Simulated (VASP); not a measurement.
Here is a VASP 6.6.1 calculation.

Contents of INCAR:

```
SYSTEM = GaP
  PREC = Accurate
  ENCUT = 500
  EDIFF = 1E-6
  ISMEAR = 0
  SIGMA = 0.01
  LREAL = .False.
  LASPH = .True.
  NELM = 120
  ALGO = Normal
  ISIF = 2
  LWAVE = .False.
  LCHARG = .False.
  GGA = PE
  IVDW = 12
  NBANDS = 16
  GGA_COMPAT = .False.
```

The input KPOINTS:

```
regular mesh
0
Gamma
  6 6 6
  0 0 0
```

File POSCAR:

```
GaP
1.0
    0.0000000000      2.7232094636      2.7232094636
    2.7232094636      0.0000000000      2.7232094636
    2.7232094636      2.7232094636      0.0000000000
Ga P
1 1
Direct
    0.0000000000      0.0000000000      0.0000000000
    0.2500000000      0.2500000000      0.2500000000
```

Potentials or basis: VASP PAW PBE potentials, release 64 (Ga_d, P).

The run is started by

```bash
$ cat potpaw_PBE.64/Ga_d/POTCAR potpaw_PBE.64/P/POTCAR > POTCAR
$ mpirun -np 1 vasp_std > vasp.out
```

**Question.** Estimate the dispersion energy per atom.

**Answer.** -0.317 eV.

**Question.** Estimate the band gap on the k mesh.

**Answer.** 1.65 eV (least direct gap 1.84 eV).

**Question.** What does it give for the pressure?

**Answer.** -0.1 GPa.

**What was measured.**

From “Stacking defects in GaP nanowires: Electronic structure and optical properties”, 2018, arxiv:1810.01194, for a bulk crystal of GaP at 10 K: band gap 2.34 eV (indirect).

A measured gap of GaP is 2.34 eV (indirect; 10 K; quoted in “Stacking defects in GaP nanowires: Electronic structure and optical properties”, 2018, arxiv:1810.01194); the calculated 1.65 eV misses it by -0.69 eV. Spin-orbit coupling on Ga is left out. The value is that of PBE+D3(BJ) on a finite k mesh, which can miss the band edges, without temperature or zero-point motion. Semilocal functionals fall short of measured gaps as a rule.

Run time: the PBE+D3(BJ) single point behind this (2 atoms in its input) took 11 s of wall time on one MPI rank of Intel Xeon 8481C. The host was shared with other jobs, which can slow a run.
